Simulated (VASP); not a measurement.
# LiGaI2 in VASP: a series of runs

LiGaI2 is run at these levels: PBE; tasks: single point, relaxation of cell and atoms.

Everything below comes from runs of VASP 6.6.1. Logs are shortened: lines on timing, memory, paths and dates and some standing lists are left out, and cuts for length are marked.

## Step 1: The cell of the first run

The typed cell holds 8 atoms: a = 4.465 Å, b = 7.688 Å, c = 7.900 Å, α = 99.22°, β = 106.29°, γ = 90.46°.

## Step 2: Single point, PBE

Contents of INCAR:

```
PREC = Accurate
ENCUT = 520
EDIFF = 1E-6
ISMEAR = 0
SIGMA = 0.1
LREAL = F
LASPH = T
NELM = 80
ALGO = Normal
ISIF = 2
LWAVE = F
LCHARG = F
GGA = PE
NBANDS = 40
```

Contents of KPOINTS:

```
Automatic mesh
0
Gamma
  4 2 4
```

Contents of POSCAR:

```
LiGaI2
1.0
   -4.4650926083     -0.0176093867     -0.0017926665
    0.0316624290      7.6880994891      0.0010233722
    2.2242096438     -1.2732885437     -7.4722367284
Li Ga I
2 2 4
Direct
    0.2503570807      0.7501188144      0.5007993789
    0.7476074762      0.2491558388      0.4976631968
    0.4983573654      0.4987456088     -0.0016059302
    0.0014632727      0.0009595438      0.0009744766
    0.8630408649      0.6206596221      0.7247891482
    0.3654099252      0.1192089371      0.7221879810
    0.6381162204      0.8798381480      0.2763414168
    0.1356477944      0.3813134869      0.2788503319
```

Potentials or basis: VASP PAW PBE potentials, release 64 (Li_sv, Ga_d, I).

Started as:

```console
> cat potpaw_PBE.64/Li_sv/POTCAR potpaw_PBE.64/Ga_d/POTCAR potpaw_PBE.64/I/POTCAR > POTCAR
> mpirun -np 1 vasp_std > vasp.out
```

OUTCAR:

```text
PREC = Accurate
   ENCUT = 520
   EDIFF = 1E-6
   ISMEAR = 0
   LREAL = F
   LASPH = T
   NELM = 80
   ISIF = 2
   GGA = PE

 ion  position               nearest neighbor table
   1  0.250  0.750  0.501-   8 3.04   6 3.04   5 3.06   7 3.07   5 3.08   7 3.08
   2  0.748  0.249  0.498-   8 3.04   7 3.04   6 3.05   8 3.07   5 3.08
   3  0.498  0.499  0.998-
   4  0.001  0.001  0.001-
   5  0.863  0.621  0.725-   1 3.06   2 3.08   1 3.08
   6  0.365  0.119  0.722-   1 3.04   2 3.05
   7  0.638  0.880  0.276-   2 3.04   1 3.07   1 3.08
   8  0.136  0.381  0.279-   2 3.04   1 3.04   2 3.07

  LATTYP: Found a triclinic cell.
 ALAT       =     4.4651276919
 B/A-ratio  =     1.9981094618
 C/A-ratio  =     1.7691627486
 COS(alpha) =     0.0023992237
 COS(beta)  =     0.2805443530
 COS(gamma) =     0.5074203911

  Lattice vectors:

 A1 = (  -4.4650926083,  -0.0176093867,  -0.0017926665)
 A2 = (  -4.4967550373,  -7.7057088758,  -0.0028160387)
 A3 = (  -2.2242096438,   1.2732885437,   7.4722367284)

Analysis of symmetry for initial positions (statically):
=====================================================================
 Subroutine PRICEL returns:
 Original cell was already a primitive cell.

 Routine SETGRP: Setting up the symmetry group for a
 triclinic supercell.

 Subroutine GETGRP returns: Found  1 space group operations
 (whereof  1 operations were pure point group operations)
 out of a pool of  2 trial point group operations.

The static configuration has the point symmetry C_1 .

Analysis of symmetry for dynamics (positions and initial velocities):
=====================================================================
 Subroutine PRICEL returns:
 Original cell was already a primitive cell.

 Routine SETGRP: Setting up the symmetry group for a
 triclinic supercell.

 Subroutine GETGRP returns: Found  1 space group operations
 (whereof  1 operations were pure point group operations)
 out of a pool of  2 trial point group operations.

The dynamic configuration has the point symmetry C_1 .

 Subroutine INISYM returns: Found  1 space group operations
 (whereof  1 operations are pure point group operations),
 and found     1 'primitive' translations

----------------------------------------------------------------------------------------

                                     Primitive cell

  volume of cell :     256.5282

  direct lattice vectors                    reciprocal lattice vectors
    -4.465092608 -0.017609387 -0.001792667    -0.223936367  0.000931147 -0.066816278
     0.031662429  7.688099489  0.001023372    -0.000504034  0.130076204 -0.022315355
     2.224209644 -1.273288544 -7.472236728     0.000053656  0.000017591 -0.133815763

  length of vectors
     4.465127692  7.688164756  7.899537580     0.233693771  0.131977452  0.133815775

  position of ions in fractional coordinates (direct lattice)
     0.250357081  0.750118814  0.500799379
     0.747607476  0.249155839  0.497663197
     0.498357365  0.498745609  0.998394070
     0.001463273  0.000959544  0.000974477
     0.863040865  0.620659622  0.724789148
     0.365409925  0.119208937  0.722187981
     0.638116220  0.879838148  0.276341417
     0.135647794  0.381313487  0.278850332

  ion indices of the primitive-cell ions
   primitive index   ion index
                 1           1
                 2           2
                 3           3
                 4           4
                 5           5
                 6           6
                 7           7
                 8           8

----------------------------------------------------------------------------------------

 KPOINTS: Automatic mesh

Automatic generation of k-mesh.
 Grid dimensions read from file:
 generate k-points for:    4    2    4

 Generating k-lattice:

  Cartesian coordinates                     Fractional coordinates (reciprocal lattice)
    -0.055984092  0.000232787 -0.016704069     0.250000000  0.000000000  0.000000000
    -0.000252017  0.065038102 -0.011157678     0.000000000  0.500000000  0.000000000
     0.000013414  0.000004398 -0.033453941     0.000000000  0.000000000  0.250000000

  Length of vectors
     0.058423443  0.065988726  0.033453944

  Shift w.r.t. Gamma in fractional coordinates (k-lattice)
     0.000000000  0.000000000  0.000000000

 Subroutine IBZKPT returns following result:
 ===========================================

 Found     20 irreducible k-points:

 Following reciprocal coordinates:
            Coordinates               Weight
  0.000000  0.000000  0.000000      1.000000
  0.250000  0.000000  0.000000      2.000000
  0.500000  0.000000  0.000000      1.000000
  0.000000  0.500000  0.000000      1.000000
  0.250000  0.500000 -0.000000      2.000000
  0.500000  0.500000  0.000000      1.000000
[... 12 lines left out ...]
  0.250000  0.500000  0.500000      2.000000
  0.500000  0.500000  0.500000      1.000000
   k-points           NKPTS =     20   k-points in BZ     NKDIM =     20   number of bands    NBANDS=     40
   number of dos      NEDOS =    301   number of ions     NIONS =      8
   total plane-waves  NPLWV = 129600
   dimension x,y,z NGX =    36 NGY =   60 NGZ =   60
   dimension x,y,z NGXF=    72 NGYF=  120 NGZF=  120
   ions per type =               2   2   4
   NGX,Y,Z   is equivalent  to a cutoff of  13.40, 12.97, 12.63 a.u.
   NGXF,Y,Z  is equivalent  to a cutoff of  26.81, 25.95, 25.25 a.u.
 SYSTEM =  unknown system
   PREC   = accura    normal or accurate (medium, high low for compatibility)
   ISTART =      0    job   : 0-new  1-cont  2-samecut
   ICHARG =      2    charge: 1-file 2-atom 10-const
   ISPIN  =      1    spin polarized calculation?
   LNONCOLLINEAR =      F non collinear calculations
   LSORBIT =      F    spin-orbit coupling
   LASPH  =      T    aspherical Exc in radial PAW
   ENCUT  =  520.0 eV  38.22 Ry    6.18 a.u.   8.30 14.29 14.69*2*pi/ulx,y,z
   NELM   =     80;   NELMIN=  2; NELMDL= -5     # of ELM steps
   EDIFF  = 0.1E-05   stopping-criterion for ELM
   LREAL  =      F    real-space projection
   EDIFFG = 0.1E-04   stopping-criterion for IOM
   NSW    =      0    number of steps for IOM
   IBRION =     -1    ionic relax: 0-MD 1-quasi-New 2-CG
   NFREE  =      0    steps in history (QN), initial steepest desc. (CG)
   ISIF   =      2    stress and relaxation
   ISYM   =      2    0-nonsym 1-usesym 2-fastsym
   POTIM  = 0.5000    time-step for ionic-motion
   TEBEG  =    0.0;   TEEND  =   0.0 temperature during run
   PSTRESS=    0.0 pullay stress
   NELECT =      60.0000    total number of electrons
   NUPDOWN=      -1.0000    fix difference up-down
   EMIN   =  10.00;   EMAX   =-10.00  energy-range for DOS
   EFERMI =   0.00;   METHOD = LEGACY
   ISMEAR =     0;   SIGMA  =   0.10  broadening in eV -4-tet -1-fermi 0-gaus
   EFERMI_NEDOS =   21; number of points for ismear=-14 and -15
   IALGO  =     38    algorithm
   IMIX   =      4    mixing-type and parameters
     AMIX     =   0.40;   BMIX     =  1.00
     AMIX_MAG =   1.60;   BMIX_MAG =  1.00
  volume/ion in A,a.u.               =      32.07       216.39
  Fermi-wavevector in a.u.,A,eV,Ry     =   1.008665  1.906100 13.842631  1.017405
  Thomas-Fermi vector in A             =   2.141546
   LORBIT       =      0    0 simple, 1 ext, 2 COOP (PROOUT), +10 PAW based schemes
   GGA     = PE    functional components
   LHFCALC =     F    Hartree Fock is set to
   AEXX    =    0.0000 exact exchange contribution
   IVDW    =     0    specifies the selected vdW correction
   LEPSILON=     F    determine dielectric tensor
   LRPA    =     F    only Hartree local field effects (RPA)
 non-spin polarized calculation
 Gauss-broadening in eV      SIGMA  =   0.10
  energy-cutoff  :      520.00
  volume of cell :      256.53
 maximum number of plane-waves:      6932
 NGX is ok and might be reduce to    36
   NGX = 17   NGY = 29   NGZ = 29

 number of electron      60.0000021 magnetization

 Free energy of the ion-electron system (eV)
  ---------------------------------------------------
  ext. energy  EPLUGINS =         0.00000000
  ---------------------------------------------------
  free energy    TOTEN  =       -21.81414720 eV

  energy without entropy =      -21.81414720  energy(sigma->0) =      -21.81414720

 E-fermi :   3.2795     XC(G=0):  -8.1944

 val. band max:        2.7607710848   @ k =  -0.0000  -0.0000   0.5000
 cond. band min:       4.8248249391   @ k =  -0.0000  -0.0000   0.5000
 fundamental gap:      2.0640538543
 Fermi energy:         3.2794669901

 k-point     1 :       0.0000    0.0000    0.0000
  band No.  band energies     occupation
      1     -43.7462      2.00000
      2     -43.7443      2.00000
      3     -11.5012      2.00000
      4     -11.4847      2.00000
      5     -11.4839      2.00000
      6     -11.4808      2.00000
[... 32 lines left out ...]
     39       8.7567      0.00000
     40       8.9399      0.00000

 k-point     2 :       0.2500    0.0000    0.0000
  band No.  band energies     occupation
      1     -43.7462      2.00000
      2     -43.7443      2.00000
      3     -11.4952      2.00000
      4     -11.4906      2.00000
      5     -11.4859      2.00000
      6     -11.4820      2.00000
[... 32 lines left out ...]
     39       8.4691      0.00000
     40       8.7297      0.00000

 k-point     3 :       0.5000    0.0000    0.0000
  band No.  band energies     occupation
      1     -43.7462      2.00000
      2     -43.7443      2.00000
      3     -11.4974      2.00000
      4     -11.4930      2.00000
      5     -11.4873      2.00000
      6     -11.4831      2.00000
[... 681 lines left out ...]
  band No.  band energies     occupation
      1     -43.7462      2.00000
      2     -43.7443      2.00000
      3     -11.4955      2.00000
      4     -11.4950      2.00000
      5     -11.4815      2.00000
      6     -11.4811      2.00000
[... 32 lines left out ...]
     39       8.6648      0.00000
     40       8.7477      0.00000

 k-point    20 :       0.5000    0.5000    0.5000
  band No.  band energies     occupation
      1     -43.7462      2.00000
      2     -43.7443      2.00000
      3     -11.5020      2.00000
      4     -11.4997      2.00000
      5     -11.4815      2.00000
      6     -11.4809      2.00000
[... 32 lines left out ...]
     39       8.4030      0.00000
     40       8.7541      0.00000

------------------------ aborting loop because EDIFF is reached ----------------------------------------

  FORCE on cell =-STRESS in cart. coord.  units (eV):
  Direction    XX          YY          ZZ          XY          YZ          ZX
  --------------------------------------------------------------------------------------
  -------------------------------------------------------------------------------------
  Total        0.0242269      0.0562248      0.0694159     -0.0794384     -0.0131264     -0.0198036
  in kB        0.1513121      0.3511587      0.4335450     -0.4961422     -0.0819824     -0.1236854
  external PRESSURE =       0.3120053 kB  Pullay stress =       0.0000000 kB

 VOLUME and BASIS-vectors are now :
 -----------------------------------------------------------------------------
  energy-cutoff  :      520.00
  volume of cell :      256.53
      direct lattice vectors                 reciprocal lattice vectors
    -4.465092608 -0.017609387 -0.001792667    -0.223936367  0.000931147 -0.066816278
     0.031662429  7.688099489  0.001023372    -0.000504034  0.130076204 -0.022315355
     2.224209644 -1.273288544 -7.472236728     0.000053656  0.000017591 -0.133815763

 POSITION                                       TOTAL-FORCE (eV/Angst)
 -----------------------------------------------------------------------------------
      0.01977      5.12492     -3.74177        -0.000427      0.001482      0.003506
     -2.22334      1.26870     -3.71974        -0.001037      0.000774     -0.005535
      0.01122      2.55439     -7.46062        -0.000409      0.005446     -0.011649
     -0.00434      0.00611     -0.00728         0.000243     -0.003552      0.005634
     -2.22182      3.83363     -5.41671        -0.000984     -0.002498      0.022161
     -0.02152     -0.00950     -5.39689         0.005918     -0.001698      0.012992
     -2.20675      6.40118     -2.06513         0.002077     -0.000600     -0.017792
      0.02661      2.57413     -2.08349        -0.005381      0.000645     -0.009317
 -----------------------------------------------------------------------------------
    total drift:                                0.000250      0.000360     -0.000131

  FREE ENERGIE OF THE ION-ELECTRON SYSTEM (eV)
  ---------------------------------------------------
  free  energy   TOTEN  =       -21.8141471998 eV

  energy  without entropy=      -21.8141471998  energy(sigma->0) =      -21.81414720
```

It took 4.4 min on 1 thread of Oxide Virtual Turin-like, shared host; peak memory 0.4 GiB.

Results:

| Item | Value |
| --- | --- |
| Free energy | -21.8141 eV |
| Largest force | 0.022 eV/Å |
| Band gap on the k mesh | 2.06 eV |

Forces on the atoms (eV/Å):
```
Li   0.000  0.001  0.004
Li  -0.001  0.001 -0.006
Ga   0.000  0.005 -0.012
Ga   0.000 -0.004  0.006
I   -0.001 -0.002  0.022
I    0.006 -0.002  0.013
I    0.002 -0.001 -0.018
I   -0.005  0.001 -0.009
```

Levels at points of the mesh, in eV from the valence-band top:
| k point | band 26 | band 27 | band 28 | band 29 | band 30 | band 31 | band 32 | band 33 | band 34 | band 35 |
| --- | --- | --- | --- | --- | --- | --- | --- | --- | --- | --- |
| (0.00, 0.00, 0.00) | -1.50 | -1.44 | -1.37 | -1.36 | -1.03 | 2.55 | 2.60 | 3.38 | 3.42 | 3.46 |
| (0.50, 0.00, 0.00) | -2.36 | -1.88 | -1.87 | -0.87 | -0.86 | 2.89 | 2.92 | 3.01 | 3.02 | 3.70 |
| (0.00, 0.50, 0.00) | -1.66 | -1.65 | -1.64 | -0.62 | -0.61 | 2.81 | 2.85 | 3.19 | 3.23 | 3.74 |
| (0.50, 0.50, 0.00) | -1.92 | -1.88 | -1.56 | -1.52 | -1.00 | 2.07 | 2.63 | 3.24 | 3.27 | 3.43 |
| (0.00, 0.00, 0.50) | -1.53 | -1.52 | -1.35 | -1.34 | 0.00 | 2.06 | 2.34 | 3.23 | 3.26 | 3.66 |
| (0.50, 0.00, 0.50) | -2.35 | -1.88 | -1.85 | -0.87 | -0.85 | 2.90 | 2.92 | 2.96 | 3.01 | 3.69 |
| (0.00, 0.50, 0.50) | -2.04 | -1.40 | -1.38 | -0.78 | -0.77 | 2.70 | 2.74 | 3.50 | 3.52 | 3.54 |
| (0.50, 0.50, 0.50) | -1.93 | -1.89 | -1.57 | -1.49 | -1.03 | 2.10 | 2.60 | 3.30 | 3.30 | 3.38 |

Caveat: the cutoff is under 1.25 times the usual one of these potentials, so pressure, stress and relaxed cells hold a basis-set (Pulay) error; spin-orbit coupling is left out, which moves the levels of the heavy elements.

[end of part 1 of 2]
